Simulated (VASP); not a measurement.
Wanted: the native input for a VASP 6.6.1 run.

```yaml
Task: single point
Functional: PBE
Potentials_or_basis: VASP PAW PBE potentials, release 64 (Sr_sv, Al, O)
Cutoff: 600 eV
k_mesh: 6 × 6 × 4
Occupations: gaussian, width 0.2 eV
Spin: no spin polarisation
Dipole_correction: no
Further_INCAR_settings: ALGO = Normal; EDIFF = 1e-06; NBANDS = 16
```

The structure of SrAlO lies in POSCAR:

```
SrAlO
1.0
    3.4034335285     -3.4340855779      0.0000000000
    3.4034335285      3.4340855779      0.0000000000
    0.0000000000      0.0000000000      3.6043644770
Sr Al O
1 1 1
Direct
    0.5000000000      0.5000000000      0.0000000000
    0.0000000000      0.0000000000      0.0000000000
    0.0000000000      0.0000000000      0.5000000000
```

The cell was generated, and may not be a known phase.

The input as run:

INCAR

```
SYSTEM = SrAlO
PREC     = Accurate       ! precision mode
ENCUT    = 600            ! plane-wave cutoff, eV
EDIFF    = 1E-6           ! SCF threshold, eV
ISMEAR   = 0              ! smearing method
SIGMA    = 0.2            ! smearing width, eV
LREAL    = .FALSE.        ! projectors in reciprocal space
LASPH    = .TRUE.         ! aspherical terms in the spheres
NELM     = 120            ! most SCF steps
ALGO     = Normal         ! electronic algorithm
ISIF     = 2              ! what is computed and relaxed
LWAVE    = .FALSE.        ! write WAVECAR
LCHARG   = .FALSE.        ! write CHGCAR
GGA      = PE             ! functional
NBANDS   = 16             ! bands
GGA_COMPAT= .FALSE.
```

KPOINTS

```
Automatic mesh
0
G
  6 6 4
  0 0 0
```

Potentials or basis: VASP PAW PBE potentials, release 64 (Sr_sv, Al, O).

Command:

```console
$ cat potpaw_PBE.64/Sr_sv/POTCAR potpaw_PBE.64/Al/POTCAR potpaw_PBE.64/O/POTCAR > POTCAR
$ mpirun -np 1 vasp_std > vasp.out
```

Results of the run:

| Item | Value |
| --- | --- |
| Pressure | 0.1 GPa |
| Band gap on the k mesh | zero (an odd number of electrons rules out a gap without spin polarisation) |

Caveat: the k points lie up to 0.44 Å⁻¹ apart, too coarse for converged energies and pressures of a metal.

Run time: 47 s on 1 thread of Intel Xeon 8481C, with other jobs on the host, peak memory 0.25 GiB.
